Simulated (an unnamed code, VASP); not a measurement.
Tl in VASP and in the unnamed code

Contents of INCAR:

```
PREC = Accurate
ENCUT = 520
EDIFF = 1E-6
ISMEAR = -1
SIGMA = 0.05
LREAL = F
LASPH = T
NELM = 100
ALGO = Fast
ISIF = 2
LWAVE = F
LCHARG = T
GGA = PS
LELF = T
LVHAR = T
NBANDS = 20
```

Contents of KPOINTS:

```
regular mesh
0
Gamma
  7 7 4
```

The input POSCAR:

```
Tl
1.0
    3.4560000000      0.0000000000      0.0000000000
   -1.7280000000      2.9929837955      0.0000000000
    0.0000000000      0.0000000000      5.5250000000
Tl
2
Direct
    0.6666666667      0.3333333333      0.7500000000
    0.3333333333      0.6666666667      0.2500000000
```

File input.yaml:

```yaml
crystal:
  lattice:
    - [3.456, 0.0, 0.0]
    - [-1.728, 2.9929837955, 0.0]
    - [0.0, 0.0, 5.525]
  atoms:
    - { symbol: Tl, position: [0.6666666667, 0.3333333333, 0.75] }
    - { symbol: Tl, position: [0.3333333333, 0.6666666667, 0.25] }
kpoints:
  mp_grid: { grid: [7, 7, 4] }
  band_path:
    path:
      - [0.0, 0.0, 0.0]
      - [0.5, 0.0, 0.0]
      - [0.3333333333, 0.3333333333, 0.0]
      - [0.0, 0.0, 0.0]
      - [0.0, 0.0, 0.5]
      - [0.5, 0.0, 0.5]
      - [0.3333333333, 0.3333333333, 0.5]
      - [0.0, 0.0, 0.5]
    npoints: 10
scf:
  occupations: { method: fermi_dirac, width: 0.05 }
hamiltonian:
  xc: pbesol
  pseudopotentials: { kind: all_electron, lapw: { basis_error: 0.001 } }
output:
  forces: true
  stress: true
  eigenvalues: true
```

Alike in both runs: functional PBEsol; k mesh 7 × 7 × 4; occupations fermi-dirac, width 0.05 eV; no spin polarisation.

```csv
,VASP,unnamed code
version,VASP 6.6.1,unnamed code
potentials or method,"VASP PAW PBE potentials, release 64 (Tl_d), cutoff 520 eV","all-electron LAPW, scalar-relativistic"
task,single point,band structure
```

VASP gave:

- gap on the k mesh at the Fermi level (eV): none
- pressure (GPa): 0.0
- traceless stress, the component that is largest in VASP (GPa): 0.82

Which values does the unnamed code return?

gap on the k mesh at the Fermi level (eV): none; pressure (GPa): 0.1; traceless stress, the component that is largest in VASP (GPa): 0.83.

VASP's potentials were made for PBE, not for PBEsol. A gap of «none» marks a metal or a gap that the smearing closes. The unnamed code ran all-electron here, and VASP with PAW potentials.

Neither program's run includes spin-orbit coupling. Noted on the unnamed code's run: the k mesh is thin for a metal, which can move the energy by tens of meV per atom.

Time and hardware:

- unnamed code: 51 s of wall time on 1 thread of an AMD EPYC (Zen 3), started by `dft run input.yaml --threads 1 --pin off --max-ram 3072MiB --backend cpu --events-out ev --progress --plain --runs-dir out`.

Each run was timed once on a host shared with other jobs, which can slow it. A run may also have computed things that aren't shown. The unnamed code was a development build. These times show the scale of the cost.
